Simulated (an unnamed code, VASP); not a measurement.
## BeGe in VASP and in the unnamed code

```
CELL_PARAMETERS angstrom
2.76899 0.00000 0.00000
-1.38449 2.39801 0.00000
0.00000 0.00000 9.18376
ATOMIC_POSITIONS crystal
Be 0.66667 0.33333 0.91061
Be 0.33333 0.66667 0.08939
Ge 0.33333 0.66667 0.69507
Ge 0.66667 0.33333 0.30493
```

Alike in both runs: functional PBE; k mesh 18 × 18 × 6; occupations gaussian, width 0.1 eV; no spin polarisation.

The unnamed code relaxed the structure, and its values are those at the end. VASP's run is a single point on that final structure, the one shown.

|  | VASP | unnamed code |
| --- | --- | --- |
| version | VASP 6.6.1 | unnamed code |
| potentials or method | VASP PAW PBE potentials, release 64 (Be, Ge_d) | scalar-relativistic, plane waves, PAW |
| plane-wave cutoff (eV) | 520 | 420 |
| valence electrons in the cell | 32 | 32 |

```csv
,VASP,unnamed code,unnamed code less VASP
gap on the k mesh at the Fermi level (eV),none,none,-
pressure (GPa),0.0,0.0,+0.04
```

A gap of «none» marks a metal or a gap that the smearing closes.

Time and hardware:

|  | VASP | unnamed code |
| --- | --- | --- |
| wall time | not given | 68 s |
| run on | 1 core | 1 thread |
| processor | Intel Xeon Platinum 8259CL (Skylake/Cascade Lake) | Arm Neoverse V2 |
| launch command | `mpirun -np 1 vasp_std > vasp.out` | `dft run input.yaml --threads 1 --pin off --max-ram 2048MiB --backend cpu --events-out ev --progress --plain --runs-dir out` |

Each run was timed once on a host shared with other jobs, which can slow it. The unnamed code's time covers its whole relaxation, of 5 steps. The unnamed code was a development build.
